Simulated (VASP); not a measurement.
# Ca27SbO26 (a cell with a defect) in VASP: further runs

Runs on Ca27SbO26 (a cell with a defect). Level: PBE. Tasks: single point, relaxation of the atoms.

Everything below comes from runs of VASP 6.6.1. Logs are shortened: lines on timing, memory, paths and dates and some standing lists are left out, and cuts for length are marked.

## (1) The cell of the first run

The cell holds a defect, 54 atoms: a = 10.210 Å, b = 10.210 Å, c = 10.210 Å, α = 60.00°, β = 60.00°, γ = 60.00°.

## (2) Single point, PBE

The input, INCAR:

```
SYSTEM = Ca27SbO26
PREC = Accurate
ENCUT = 520
EDIFF = 1E-6
ISMEAR = -1
SIGMA = 0.01
LREAL = Auto
LASPH = .TRUE.
NELM = 80
ALGO = Normal
ISIF = 2
LWAVE = .FALSE.
LCHARG = .FALSE.
GGA = PE
NBANDS = 248
NELECT = 432.0
LUSENCCL = .FALSE.
```

The input, KPOINTS:

```
Automatic mesh
0
G
  2 2 2
  0 0 0
```

The input, POSCAR:

```
Ca27SbO26
1.0
    0.0000000000      7.2195000000      7.2195000000
    7.2195000000      0.0000000000      7.2195000000
    7.2195000000      7.2195000000      0.0000000000
Ca Sb O
27 1 26
Direct
    0.0008802630      0.0008802630      0.0008802630
   -0.0178160777     -0.0178160777      0.3511494110
    0.0008802630      0.0008802630      0.6640258775
   -0.0178160777      0.3511494110     -0.0178160777
   -0.0178160777      0.3511494110      0.3511494110
    0.0009588939      0.3323744395      0.6666666667
    0.0008802630      0.6640258775      0.0008802630
    0.0009588939      0.6666666667      0.3323744395
    0.0009588939      0.6666666667      0.6666666667
    0.3511494110     -0.0178160777     -0.0178160777
    0.3511494110     -0.0178160777      0.3511494110
    0.3323744395      0.0009588939      0.6666666667
    0.3511494110      0.3511494110     -0.0178160777
    0.3324530703      0.3324530703      0.3324530703
    0.3324530703      0.3324530703      0.6693074558
    0.3323744395      0.6666666667      0.0009588939
    0.3324530703      0.6693074558      0.3324530703
    0.3323744395      0.6666666667      0.6666666667
    0.6640258775      0.0008802630      0.0008802630
    0.6666666667      0.0009588939      0.3323744395
    0.6666666667      0.0009588939      0.6666666667
    0.6666666667      0.3323744395      0.0009588939
    0.6693074558      0.3324530703      0.3324530703
    0.6666666667      0.3323744395      0.6666666667
    0.6666666667      0.6666666667      0.0009588939
    0.6666666667      0.6666666667      0.3323744395
    0.6666666667      0.6666666667      0.6666666667
    0.1666666667      0.1666666667      0.1666666667
    0.1666666667      0.1666666667      0.5101652430
    0.1666666667      0.1666666667      0.8231680903
    0.1666666667      0.5101652430      0.1666666667
    0.1658275897      0.5002796923      0.5002796923
    0.1666666667      0.5101652430      0.8231680903
    0.1666666667      0.8231680903      0.1666666667
    0.1666666667      0.8231680903      0.5101652430
    0.1675057436      0.8330536410      0.8330536410
    0.5101652430      0.1666666667      0.1666666667
    0.5002796923      0.1658275897      0.5002796923
    0.5101652430      0.1666666667      0.8231680903
    0.5002796923      0.5002796923      0.1658275897
    0.5002796923      0.5002796923      0.5002796923
    0.5051903501      0.5051903501      0.8281429833
    0.5101652430      0.8231680903      0.1666666667
    0.5051903501      0.8281429833      0.5051903501
    0.5051903501      0.8281429833      0.8281429833
    0.8231680903      0.1666666667      0.1666666667
    0.8231680903      0.1666666667      0.5101652430
    0.8330536410      0.1675057436      0.8330536410
    0.8231680903      0.5101652430      0.1666666667
    0.8281429833      0.5051903501      0.5051903501
    0.8281429833      0.5051903501      0.8281429833
    0.8330536410      0.8330536410      0.1675057436
    0.8281429833      0.8281429833      0.5051903501
    0.8330536410      0.8330536410      0.8330536410
```

Potentials or basis: VASP PAW PBE potentials, release 64 (Ca_sv, Sb, O).

Run with:

```
$ cat potpaw_PBE.64/Ca_sv/POTCAR potpaw_PBE.64/Sb/POTCAR potpaw_PBE.64/O/POTCAR > POTCAR
$ mpirun -np 1 vasp_std > vasp.out
```

OUTCAR:

```text
SYSTEM = Ca27SbO26
   PREC = Accurate
   ENCUT = 520
   EDIFF = 1E-6
   ISMEAR = -1
   LREAL = Auto
   LASPH = .TRUE.
   NELM = 80
   ISIF = 2
   GGA = PE
   NELECT = 432.0

 ion  position               nearest neighbor table
   1  0.001  0.001  0.001-  30 2.40  34 2.40  46 2.40  36 2.42  48 2.42  52 2.42
   2  0.982  0.982  0.351-  53 2.22  46 2.49  34 2.49  47 2.49  35 2.49  28 2.66
   3  0.001  0.001  0.664-  35 2.40  47 2.40  29 2.40  54 2.42  48 2.42  36 2.42
   4  0.982  0.351  0.982-  51 2.22  46 2.49  30 2.49  49 2.49  33 2.49  28 2.66
   5  0.982  0.351  0.351-  50 2.22  49 2.49  47 2.49  31 2.49  29 2.49  28 2.66
   6  0.001  0.332  0.667-  30 2.33  29 2.33  32 2.40  48 2.40  51 2.41  50 2.41
[... 46 lines left out ...]
  53  0.828  0.828  0.505-   2 2.22  27 2.33  20 2.41   8 2.41  21 2.41   9 2.41
  54  0.833  0.833  0.833-   9 2.40  21 2.40  25 2.40  19 2.42   7 2.42   3 2.42

  LATTYP: Found a face centered cubic cell.
 ALAT       =    14.4390000000

  Lattice vectors:

 A1 = (   0.0000000000,   7.2195000000,   7.2195000000)
 A2 = (   7.2195000000,   0.0000000000,   7.2195000000)
 A3 = (   7.2195000000,   7.2195000000,   0.0000000000)

Analysis of symmetry for initial positions (statically):
=====================================================================
 Subroutine PRICEL returns:
 Original cell was already a primitive cell.

 Routine SETGRP: Setting up the symmetry group for a
 face centered cubic supercell.

 Subroutine GETGRP returns: Found 48 space group operations
 (whereof  6 operations were pure point group operations)
 out of a pool of 48 trial point group operations.

The static configuration has the point symmetry C_3v.
 The point group associated with its full space group is O_h .

Analysis of symmetry for dynamics (positions and initial velocities):
=====================================================================
 Subroutine PRICEL returns:
 Original cell was already a primitive cell.

 Routine SETGRP: Setting up the symmetry group for a
 face centered cubic supercell.

 Subroutine GETGRP returns: Found 48 space group operations
 (whereof  6 operations were pure point group operations)
 out of a pool of 48 trial point group operations.

The dynamic configuration has the point symmetry C_3v.
 The point group associated with its full space group is O_h .

 Subroutine INISYM returns: Found 48 space group operations
 (whereof  6 operations are pure point group operations),
 and found     1 'primitive' translations

----------------------------------------------------------------------------------------

                                     Primitive cell

  volume of cell :     752.5777

  direct lattice vectors                    reciprocal lattice vectors
     0.000000000  7.219500000  7.219500000    -0.069256874  0.069256874  0.069256874
     7.219500000  0.000000000  7.219500000     0.069256874 -0.069256874  0.069256874
     7.219500000  7.219500000  0.000000000     0.069256874  0.069256874 -0.069256874

  length of vectors
    10.209914814 10.209914814 10.209914814     0.119956424  0.119956424  0.119956424

  position of ions in fractional coordinates (direct lattice)
     0.000880263  0.000880263  0.000880263
     0.982183922  0.982183922  0.351149411
     0.000880263  0.000880263  0.664025878
     0.982183922  0.351149411  0.982183922
     0.982183922  0.351149411  0.351149411
     0.000958894  0.332374440  0.666666667
[... 46 lines left out ...]
     0.828142983  0.828142983  0.505190350
     0.833053641  0.833053641  0.833053641

  ion indices of the primitive-cell ions
   primitive index   ion index
                 1           1
                 2           2
                 3           3
                 4           4
                 5           5
                 6           6
[... 46 lines left out ...]
                53          53
                54          54

----------------------------------------------------------------------------------------

 KPOINTS: Automatic mesh

Automatic generation of k-mesh.
[... 47 lines left out ...]
   LORBIT       =      0    0 simple, 1 ext, 2 COOP (PROOUT), +10 PAW based schemes
   GGA     = PE    functional components
   LHFCALC =     F    Hartree Fock is set to
   AEXX    =    0.0000 exact exchange contribution
   IVDW    =     0    specifies the selected vdW correction
   LEPSILON=     F    determine dielectric tensor
   LRPA    =     F    only Hartree local field effects (RPA)
 non-spin polarized calculation
  energy-cutoff  :      520.00
  volume of cell :      752.58
 maximum number of plane-waves:     20276
 NGX is ok and might be reduce to    80

 number of electron     432.0000014 magnetization

 Free energy of the ion-electron system (eV)
  ---------------------------------------------------
  ext. energy  EPLUGINS =         0.00000000
  ---------------------------------------------------
  free energy    TOTEN  =      -329.20380699 eV

  energy without entropy =     -329.20380699  energy(sigma->0) =     -329.20380699

 E-fermi :   4.9328     XC(G=0): -10.5824

 val. band max:        4.6793325717   @ k =   0.0000   0.0000   0.0000
 cond. band min:       6.1507558373   @ k =   0.5000   0.5000   0.0000
 fundamental gap:      1.4714232657
 Fermi energy:         4.9327815670

 k-point     1 :       0.0000    0.0000    0.0000
  band No.  band energies     occupation
      1     -35.0801      2.00000
      2     -35.0563      2.00000
      3     -35.0335      2.00000
      4     -35.0335      2.00000
      5     -35.0335      2.00000
      6     -35.0294      2.00000
[... 220 lines left out ...]
    227       8.4099      0.00000
    228       8.4099      0.00000

 k-point     2 :       0.5000    0.0000    0.0000
  band No.  band energies     occupation
      1     -35.0676      2.00000
      2     -35.0676      2.00000
      3     -35.0332      2.00000
      4     -35.0323      2.00000
      5     -35.0323      2.00000
      6     -35.0306      2.00000
[... 220 lines left out ...]
    227       7.9193      0.00000
    228       7.9534      0.00000

 k-point     3 :       0.5000    0.5000    0.0000
  band No.  band energies     occupation
      1     -35.0693      2.00000
      2     -35.0615      2.00000
      3     -35.0392      2.00000
      4     -35.0358      2.00000
      5     -35.0358      2.00000
      6     -35.0279      2.00000
[... 220 lines left out ...]
    227       7.9717      0.00000
    228       7.9925      0.00000
 [bands above 228 left out]

------------------------ aborting loop because EDIFF is reached ----------------------------------------

  FORCE on cell =-STRESS in cart. coord.  units (eV):
  Direction    XX          YY          ZZ          XY          YZ          ZX
  --------------------------------------------------------------------------------------
  -------------------------------------------------------------------------------------
  Total       41.2682377     41.2682377     41.2682377      0.0000000      0.0000000      0.0000000
  in kB       87.8567528     87.8567528     87.8567528      0.0000000      0.0000000      0.0000000
  external PRESSURE =      87.8567528 kB  Pullay stress =       0.0000000 kB

 VOLUME and BASIS-vectors are now :
 -----------------------------------------------------------------------------
  energy-cutoff  :      520.00
  volume of cell :      752.58
      direct lattice vectors                 reciprocal lattice vectors
     0.000000000  7.219500000  7.219500000    -0.069256874  0.069256874  0.069256874
     7.219500000  0.000000000  7.219500000     0.069256874 -0.069256874  0.069256874
     7.219500000  7.219500000  0.000000000     0.069256874  0.069256874 -0.069256874

 POSITION                                       TOTAL-FORCE (eV/Angst)
 -----------------------------------------------------------------------------------
      0.01271      0.01271      0.01271        -0.001870     -0.001870     -0.001870
      9.62600      9.62600     14.18175        -0.000000     -0.000000      0.017941
      4.80029      4.80029      0.01271         0.001870      0.001870     -0.001870
      9.62600     14.18175      9.62600        -0.000000      0.017941      0.000000
      5.07025      9.62600      9.62600        -0.017941     -0.000000      0.000000
      7.21258      4.81992      2.40650         0.002094     -0.002094      0.000000
[... 46 lines left out ...]
      9.62600      9.62600     11.95756        -0.000000     -0.000000     -0.024343
     12.02846     12.02846     12.02846         0.000669      0.000669      0.000669
 -----------------------------------------------------------------------------------
    total drift:                                0.000077      0.000077      0.000077

  FREE ENERGIE OF THE ION-ELECTRON SYSTEM (eV)
  ---------------------------------------------------
  free  energy   TOTEN  =      -329.2038069865 eV

  energy  without entropy=     -329.2038069865  energy(sigma->0) =     -329.20380699
```

Wall time 3.4 min (1 × NVIDIA H100 80GB with 1 thread of Intel Xeon Platinum 8481C at 2.70GHz (Sapphire Rapids), shared host); peak memory 1.9 GiB.

What came out:

* Free energy: -329.2038 eV
* Largest force: 0.024 eV/Å

Forces in eV/Å, atoms in the order of the input:
```
Ca  -0.002 -0.002 -0.002
Ca   0.000  0.000  0.018
Ca   0.002  0.002 -0.002
Ca   0.000  0.018  0.000
Ca  -0.018  0.000  0.000
Ca   0.002 -0.002  0.000
Ca   0.002 -0.002  0.002
Ca   0.002  0.000 -0.002
Ca   0.000 -0.002 -0.002
Ca   0.018  0.000  0.000
Ca   0.000 -0.018  0.000
Ca  -0.002  0.002  0.000
Ca   0.000  0.000 -0.018
Ca   0.002  0.002  0.002
Ca  -0.002 -0.002  0.002
Ca  -0.002  0.000  0.002
Ca  -0.002  0.002 -0.002
Ca   0.000  0.002  0.002
Ca  -0.002  0.002  0.002
Ca   0.000  0.002 -0.002
Ca  -0.002  0.000 -0.002
Ca   0.000 -0.002  0.002
Ca   0.002 -0.002 -0.002
Ca   0.002  0.000  0.002
Ca  -0.002 -0.002  0.000
Ca   0.002  0.002  0.000
Ca   0.000  0.000  0.000
Sb   0.000  0.000  0.000
O   -0.016 -0.016  0.000
O    0.016  0.016  0.000
O   -0.016  0.000 -0.016
O   -0.001  0.001  0.001
O    0.000  0.016 -0.016
O    0.016  0.000  0.016
O    0.000 -0.016  0.016
O    0.001 -0.001 -0.001
O    0.000 -0.016 -0.016
O    0.001 -0.001  0.001
O    0.016  0.000 -0.016
O    0.001  0.001 -0.001
O   -0.001 -0.001 -0.001
O    0.000  0.000  0.024
O    0.016 -0.016  0.000
O    0.000  0.024  0.000
O   -0.024  0.000  0.000
O    0.000  0.016  0.016
O   -0.016  0.000  0.016
O   -0.001  0.001 -0.001
O   -0.016  0.016  0.000
O    0.024  0.000  0.000
O    0.000 -0.024  0.000
O   -0.001 -0.001  0.001
O    0.000  0.000 -0.024
O    0.001  0.001  0.001
```

Levels at points of the mesh, in eV from the Fermi level:
```
           k point  band 214  band 215  band 216  band 217  band 218  band 219
(0.00, 0.00, 0.00)     -0.25     -0.25     -0.25      1.57      1.57      1.74
(0.50, 0.00, 0.00)     -0.53     -0.34     -0.34      2.04      2.04      2.04
(0.50, 0.50, 0.00)     -0.49     -0.36     -0.36      1.22      2.56      2.56
```

Caveat: the cell carries a net charge on a neutralising background, which shifts energy and pressure; the cell is charged against a uniform background, so pressure and absolute levels hang on convention; spin-orbit coupling is left out, which moves the levels of the heavy elements.

(Continued in part 2 of 2.)
